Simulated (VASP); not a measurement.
A run of VASP 6.6.1 is set up as follows.

File POSCAR:

```
LaZn3P3
1.0
    4.0490121860      0.0000000000      0.0000000000
   -2.0245060930      3.5065474133      0.0000000000
    0.0000000000      0.0000000000     20.1838114700
La Zn P
2 6 6
Direct
    0.0000000000      0.0000000000      0.5000000000
    0.0000000000      0.0000000000      0.0000000000
    0.6666666667      0.3333333333      0.2500000000
    0.3333333333      0.6666666667      0.7500000000
    0.6666666667      0.3333333333      0.6311587500
    0.3333333333      0.6666666667      0.3688412500
    0.3333333333      0.6666666667      0.1311587500
    0.6666666667      0.3333333333      0.8688412500
    0.6666666667      0.3333333333      0.0896395900
    0.3333333333      0.6666666667      0.9103604100
    0.3333333333      0.6666666667      0.5896395900
    0.6666666667      0.3333333333      0.4103604100
    0.6666666667      0.3333333333      0.7500000000
    0.3333333333      0.6666666667      0.2500000000
```

INCAR.step1

```
SYSTEM = LaZn3P3
  ALGO = Normal
  EDIFF = 1E-4
  ENCUT = 520
  GGA = PE
  ISMEAR = -1
  LASPH = .True.
  LCHARG = .False.
  LREAL = .False.
  LWAVE = .True.
  NBANDS = 75
  NELM = 100
  PREC = Accurate
  SIGMA = 0.02
```

Contents of INCAR.step2:

```
SYSTEM = LaZn3P3
  ALGO = Normal
  EDIFF = 1E-8
  ENCUT = 520
  ISIF = 2
  ISMEAR = -1
  ISTART = 1
  LASPH = .True.
  LCHARG = .False.
  LEFG = .True.
  LMIXTAU = .True.
  LREAL = .False.
  LWAVE = .False.
  METAGGA = R2SCAN
  NBANDS = 75
  NELM = 100
  PREC = Accurate
  SIGMA = 0.02
```

File KPOINTS:

```
k-points
0
Gamma
  8 8 2
  0 0 0
```

Potentials or basis: VASP PAW PBE potentials, release 64 (La, Zn, P).

Run with:

```console
$ cat potpaw_PBE.64/La/POTCAR potpaw_PBE.64/Zn/POTCAR potpaw_PBE.64/P/POTCAR > POTCAR
$ cp INCAR.step1 INCAR
$ mpirun -np 1 vasp_std > vasp.out
$ cp INCAR.step2 INCAR
$ mpirun -np 1 vasp_std > vasp.out
```

Task: Predict the largest force.

Result: 0.028 eV/Å.

Task: What does it give for the pressure?

Result: 0.0 GPa.

Task: What does it give for the band gap on the k mesh?

Result: 0.39 eV (least direct gap 1.37 eV).

Electric field gradients, principal values (V/Å²):
| atom | least | middle | greatest (by size) |
| --- | --- | --- | --- |
| 1 La | -13.658 | -13.658 | 27.317 |
| 2 La | -13.658 | -13.658 | 27.317 |
| 3 Zn | -67.883 | -67.887 | 135.769 |
| 4 Zn | -67.883 | -67.887 | 135.769 |
| 5 Zn | 6.409 | 6.412 | -12.821 |
| 6 Zn | 6.409 | 6.412 | -12.821 |
| 7 Zn | 6.409 | 6.412 | -12.821 |
| 8 Zn | 6.409 | 6.412 | -12.821 |
| 9 P | 10.400 | 10.401 | -20.801 |
| 10 P | 10.400 | 10.401 | -20.801 |
| 11 P | 10.400 | 10.401 | -20.801 |
| 12 P | 10.400 | 10.401 | -20.801 |
| 13 P | -12.852 | -12.853 | 25.705 |
| 14 P | -12.852 | -12.853 | 25.705 |

Caveat: semilocal functionals underestimate gaps, and a narrow one can read as zero; without QUAD_EFG the Cq values of the log hold for a quadrupole moment of 1 mb, not for the nuclei; the PAW data sets were made with another functional, which shifts forces and pressure a little; spin-orbit coupling is left out, which moves the levels of the heavy elements. A k mesh can miss the band edges.

Cost: the VASP run behind this (14 atoms in its input) took 42 min of wall time on one MPI rank of AMD EPYC 9R45 (Zen 5). The host was shared, so the time is rough.
